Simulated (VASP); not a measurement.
# Zn (P6_3/mmc) in VASP: further runs, part 2 of 3

VASP 6.6.1. The steps go on from the part before.

## Step 3: Single point, PBE (strain +0.0300 x Voigt [1, 1, 0, 0, 0, 0])

Input file INCAR:

```
SYSTEM = Zn
ALGO = Fast ; EDIFF = 1E-7
ENCUT = 520 ; GGA = PE
ISIF = 2 ; ISMEAR = 0
LASPH = .True. ; LCHARG = .False.
LREAL = .False. ; LWAVE = .False.
NBANDS = 19 ; NELM = 80
PREC = Accurate ; SIGMA = 0.15
```

Input file KPOINTS:

```
k-points
0
Gamma
  24 24 10
  0 0 0
```

Input file POSCAR:

```
Zn
1.0
    2.7447419948      0.0000000000      0.0000000000
   -1.3723709974      2.3770162943      0.0000000000
    0.0000000000      0.0000000000      4.9467000000
Zn
2
Direct
    0.3333333333      0.6666666667      0.2500000000
    0.6666666667      0.3333333333      0.7500000000
```

Potentials or basis: VASP PAW PBE potentials, release 64 (Zn).

On the command line:

```sh
$ cat potpaw_PBE.64/Zn/POTCAR > POTCAR
$ mpirun -np 1 vasp_std > vasp.out
```

OUTCAR:

```text
SYSTEM = Zn
   EDIFF = 1E-7
   ENCUT = 520
   GGA = PE
   ISIF = 2
   ISMEAR = 0
   LASPH = .True.
   LREAL = .False.
   NELM = 80
   PREC = Accurate

 ion  position               nearest neighbor table
   1  0.333  0.667  0.250-   2 2.94   2 2.94   2 2.94   2 2.94   2 2.94   2 2.94
   2  0.667  0.333  0.750-   1 2.94   1 2.94   1 2.94   1 2.94   1 2.94   1 2.94

  LATTYP: Found a hexagonal cell.
 ALAT       =     2.7447419948
 C/A-ratio  =     1.8022458976

  Lattice vectors:

 A1 = (   2.7447419948,   0.0000000000,   0.0000000000)
 A2 = (  -1.3723709974,   2.3770162943,   0.0000000000)
 A3 = (   0.0000000000,   0.0000000000,   4.9467000000)

Analysis of symmetry for initial positions (statically):
=====================================================================
 Subroutine PRICEL returns:
 Original cell was already a primitive cell.

 Routine SETGRP: Setting up the symmetry group for a
 hexagonal supercell.

 Subroutine GETGRP returns: Found 24 space group operations
 (whereof 12 operations were pure point group operations)
 out of a pool of 24 trial point group operations.

The static configuration has the point symmetry D_3d.
 The point group associated with its full space group is D_6h.

Analysis of symmetry for dynamics (positions and initial velocities):
=====================================================================
 Subroutine PRICEL returns:
 Original cell was already a primitive cell.

 Routine SETGRP: Setting up the symmetry group for a
 hexagonal supercell.

 Subroutine GETGRP returns: Found 24 space group operations
 (whereof 12 operations were pure point group operations)
 out of a pool of 24 trial point group operations.

The dynamic configuration has the point symmetry D_3d.
 The point group associated with its full space group is D_6h.

 Subroutine INISYM returns: Found 24 space group operations
 (whereof 12 operations are pure point group operations),
 and found     1 'primitive' translations

----------------------------------------------------------------------------------------

                                     Primitive cell

  volume of cell :      32.2737

  direct lattice vectors                    reciprocal lattice vectors
     2.744741995  0.000000000  0.000000000     0.364332969  0.210347738  0.000000000
    -1.372370997  2.377016294  0.000000000     0.000000000  0.420695475  0.000000000
     0.000000000  0.000000000  4.946700000     0.000000000  0.000000000  0.202154972

  length of vectors
     2.744741995  2.744741995  4.946700000     0.420695475  0.420695475  0.202154972

  position of ions in fractional coordinates (direct lattice)
     0.333333333  0.666666667  0.250000000
     0.666666667  0.333333333  0.750000000

  ion indices of the primitive-cell ions
   primitive index   ion index
                 1           1
                 2           2

----------------------------------------------------------------------------------------

 KPOINTS: k-points

Automatic generation of k-mesh.
 Grid dimensions read from file:
 generate k-points for:   24   24   10

 Generating k-lattice:

  Cartesian coordinates                     Fractional coordinates (reciprocal lattice)
     0.015180540  0.008764489  0.000000000     0.041666667 -0.000000000  0.000000000
     0.000000000  0.017528978  0.000000000     0.000000000  0.041666667  0.000000000
     0.000000000  0.000000000  0.020215497     0.000000000  0.000000000  0.100000000

  Length of vectors
     0.017528978  0.017528978  0.020215497

  Shift w.r.t. Gamma in fractional coordinates (k-lattice)
     0.000000000  0.000000000  0.000000000

 Subroutine IBZKPT returns following result:
 ===========================================

 Found    366 irreducible k-points:

 Following reciprocal coordinates:
            Coordinates               Weight
  0.000000  0.000000  0.000000      1.000000
  0.041667 -0.000000  0.000000      6.000000
  0.083333  0.000000  0.000000      6.000000
  0.125000 -0.000000  0.000000      6.000000
  0.166667  0.000000  0.000000      6.000000
  0.208333  0.000000  0.000000      6.000000
[... 16 lines left out ...]
  0.416667  0.041667  0.000000     12.000000
  0.458333  0.041667  0.000000     12.000000
 [... further k-points ...]
   k-points           NKPTS =    366   k-points in BZ     NKDIM =    366   number of bands    NBANDS=     19
   number of dos      NEDOS =    301   number of ions     NIONS =      2
   total plane-waves  NPLWV =  16000
   dimension x,y,z NGX =    20 NGY =   20 NGZ =   40
   dimension x,y,z NGXF=    40 NGYF=   40 NGZF=   80
   ions per type =               2
   NGX,Y,Z   is equivalent  to a cutoff of  12.11, 12.11, 13.44 a.u.
   NGXF,Y,Z  is equivalent  to a cutoff of  24.23, 24.23, 26.89 a.u.
 SYSTEM =  Zn
   PREC   = accura    normal or accurate (medium, high low for compatibility)
   ISTART =      0    job   : 0-new  1-cont  2-samecut
   ICHARG =      2    charge: 1-file 2-atom 10-const
   ISPIN  =      1    spin polarized calculation?
   LNONCOLLINEAR =      F non collinear calculations
   LSORBIT =      F    spin-orbit coupling
   LASPH  =      T    aspherical Exc in radial PAW
   ENCUT  =  520.0 eV  38.22 Ry    6.18 a.u.   5.10  5.10  9.20*2*pi/ulx,y,z
   NELM   =     80;   NELMIN=  2; NELMDL= -5     # of ELM steps
   EDIFF  = 0.1E-06   stopping-criterion for ELM
   LREAL  =      F    real-space projection
   EDIFFG = 0.1E-05   stopping-criterion for IOM
   NSW    =      0    number of steps for IOM
   IBRION =     -1    ionic relax: 0-MD 1-quasi-New 2-CG
   NFREE  =      0    steps in history (QN), initial steepest desc. (CG)
   ISIF   =      2    stress and relaxation
   ISYM   =      2    0-nonsym 1-usesym 2-fastsym
   POTIM  = 0.5000    time-step for ionic-motion
   TEBEG  =    0.0;   TEEND  =   0.0 temperature during run
   PSTRESS=    0.0 pullay stress
   NELECT =      24.0000    total number of electrons
   NUPDOWN=      -1.0000    fix difference up-down
   EMIN   =  10.00;   EMAX   =-10.00  energy-range for DOS
   EFERMI =   0.00;   METHOD = LEGACY
   ISMEAR =     0;   SIGMA  =   0.15  broadening in eV -4-tet -1-fermi 0-gaus
   EFERMI_NEDOS =   21; number of points for ismear=-14 and -15
   IALGO  =     68    algorithm
   IMIX   =      4    mixing-type and parameters
     AMIX     =   0.40;   BMIX     =  1.00
     AMIX_MAG =   1.60;   BMIX_MAG =  1.00
  volume/ion in A,a.u.               =      16.14       108.90
  Fermi-wavevector in a.u.,A,eV,Ry     =   1.483186  2.802814 29.930633  2.199839
  Thomas-Fermi vector in A             =   2.596879
   LORBIT       =      0    0 simple, 1 ext, 2 COOP (PROOUT), +10 PAW based schemes
   GGA     = PE    functional components
   LHFCALC =     F    Hartree Fock is set to
   AEXX    =    0.0000 exact exchange contribution
   IVDW    =     0    specifies the selected vdW correction
   LEPSILON=     F    determine dielectric tensor
   LRPA    =     F    only Hartree local field effects (RPA)
 non-spin polarized calculation
 RMM-DIIS sequential band-by-band and
 Gauss-broadening in eV      SIGMA  =   0.15
  energy-cutoff  :      520.00
  volume of cell :       32.27
 maximum number of plane-waves:       894
   NGX = 11   NGY = 11   NGZ = 19

 number of electron      23.9999996 magnetization

 Free energy of the ion-electron system (eV)
  ---------------------------------------------------
  ext. energy  EPLUGINS =         0.00000000
  ---------------------------------------------------
  free energy    TOTEN  =        -2.18211810 eV

  energy without entropy =       -2.17544693  energy(sigma->0) =       -2.17878252

 E-fermi :   2.7597     XC(G=0): -11.2520

 val. band max:        2.7588422780   @ k =   0.3333   0.3333   0.0000
 cond. band min:       2.7770592114   @ k =   0.3333   0.2500   0.1000
 fundamental gap:      0.0182169334
 Fermi energy:         2.7596915267

 k-point     1 :       0.0000    0.0000    0.0000
  band No.  band energies     occupation
      1      -7.2289      2.00000
      2      -5.5874      2.00000
      3      -4.9901      2.00000
      4      -4.8170      2.00000
      5      -4.8170      2.00000
      6      -4.7663      2.00000
[... 11 lines left out ...]
     18      20.4915      0.00000
     19      20.4927      0.00000

 k-point     2 :       0.0417   -0.0000    0.0000
  band No.  band energies     occupation
      1      -7.1805      2.00000
      2      -5.5687      2.00000
      3      -4.9864      2.00000
      4      -4.8205      2.00000
      5      -4.8065      2.00000
      6      -4.7709      2.00000
[... 476 lines left out ...]
 k-point    24 :       0.4583    0.0417    0.0000
  band No.  band energies     occupation
      1      -5.4348      2.00000
      2      -5.3410      2.00000
      3      -5.2440      2.00000
      4      -4.7979      2.00000
      5      -4.7302      2.00000
      6      -4.6832      2.00000
[... 11 lines left out ...]
     18      16.6704      0.00000
     19      16.8981      0.00000

 [... further k-points ...]
[... 5 lines left out ...]
  --------------------------------------------------------------------------------------
  -------------------------------------------------------------------------------------
  Total       -0.9291605     -0.9291605     -0.4469360     -0.0000000      0.0000000     -0.0000000
  in kB      -46.1266681    -46.1266681    -22.1874139     -0.0000000      0.0000000     -0.0000000
  external PRESSURE =     -38.1469167 kB  Pullay stress =       0.0000000 kB

 VOLUME and BASIS-vectors are now :
 -----------------------------------------------------------------------------
  energy-cutoff  :      520.00
  volume of cell :       32.27
      direct lattice vectors                 reciprocal lattice vectors
     2.744741995  0.000000000  0.000000000     0.364332969  0.210347738  0.000000000
    -1.372370997  2.377016294  0.000000000     0.000000000  0.420695475  0.000000000
     0.000000000  0.000000000  4.946700000     0.000000000  0.000000000  0.202154972

 POSITION                                       TOTAL-FORCE (eV/Angst)
 -----------------------------------------------------------------------------------
     -0.00000      1.58468      1.23667         0.000000     -0.000000      0.000000
      1.37237      0.79234      3.71002        -0.000000      0.000000     -0.000000
 -----------------------------------------------------------------------------------
    total drift:                               -0.000000      0.000000      0.000000

  FREE ENERGIE OF THE ION-ELECTRON SYSTEM (eV)
  ---------------------------------------------------
  free  energy   TOTEN  =        -2.1821181010 eV

  energy  without entropy=       -2.1754469350  energy(sigma->0) =       -2.17878252
```

Wall time 5.5 min (1 thread of Intel Xeon 8259CL, shared host); peak memory 0.29 GiB.

What came out:

```
Free energy            : -2.1821 eV
Pressure               : -3.8 GPa
Band gap on the k mesh : zero (bands 12 and 13 overlap by 4.17 eV)
```

Caveat: the cell differs from its parent crystal (strain +0.0300 x Voigt [1, 1, 0, 0, 0, 0]); the cell stands under tension.

## Step 4: Single point, PBE (strain +0.0450 x Voigt [1, 1, 0, 0, 0, 0])

Input file INCAR:

```
  ALGO = Fast
  EDIFF = 1E-6
  ENCUT = 520
  GGA = PE
  ISIF = 2
  ISMEAR = 0
  LASPH = True
  LCHARG = False
  LREAL = False
  LWAVE = False
  NBANDS = 19
  NELM = 60
  PREC = Accurate
  SIGMA = 0.15
```

Input file KPOINTS:

```
k-points
0
Gamma
  24 24 10
```

Input file POSCAR:

```
Zn
1.0
    2.7847139656      0.0000000000      0.0000000000
   -1.3923569828      2.4116330365      0.0000000000
    0.0000000000      0.0000000000      4.9467000000
Zn
2
Direct
    0.3333333333      0.6666666667      0.2500000000
    0.6666666667      0.3333333333      0.7500000000
```

On the command line:

```sh
$ cat potpaw_PBE.64/Zn/POTCAR > POTCAR
$ mpirun -np 1 vasp_std > vasp.out
```

Run time: 3.9 min. Hardware: 1 thread of Intel Xeon 8259CL, shared host; peak memory 0.3 GiB.

Results (log left out):

```
Free energy            : -2.1500 eV
Pressure               : -5.4 GPa
Band gap on the k mesh : zero (bands 12 and 13 overlap by 4.10 eV)
```

Stress tensor (GPa, compression positive):
```
-6.08  0.00  0.00
 0.00 -6.08  0.00
 0.00  0.00 -4.07
```

Levels at points of the mesh, in eV from the Fermi level:
| k point | band 10 | band 11 | band 12 | band 13 | band 14 | band 15 |
| --- | --- | --- | --- | --- | --- | --- |
| (0.00, 0.00, 0.00) | -7.01 | -7.01 | -3.06 | -2.64 | 14.20 | 15.41 |
| (0.50, 0.00, 0.00) | -6.87 | -2.76 | -2.39 | 2.68 | 3.40 | 3.76 |
| (0.00, 0.00, 0.50) | -7.09 | -7.09 | -7.09 | 5.08 | 5.08 | 16.67 |
| (0.50, 0.00, 0.50) | -6.88 | -1.71 | -1.71 | -0.26 | -0.26 | 10.06 |

Caveat: the cell differs from its parent crystal (strain +0.0450 x Voigt [1, 1, 0, 0, 0, 0]); the cell stands under tension.

[end of part 2 of 3]

The gap in the log of VASP goes by the Fermi energy; the results here count the filled bands.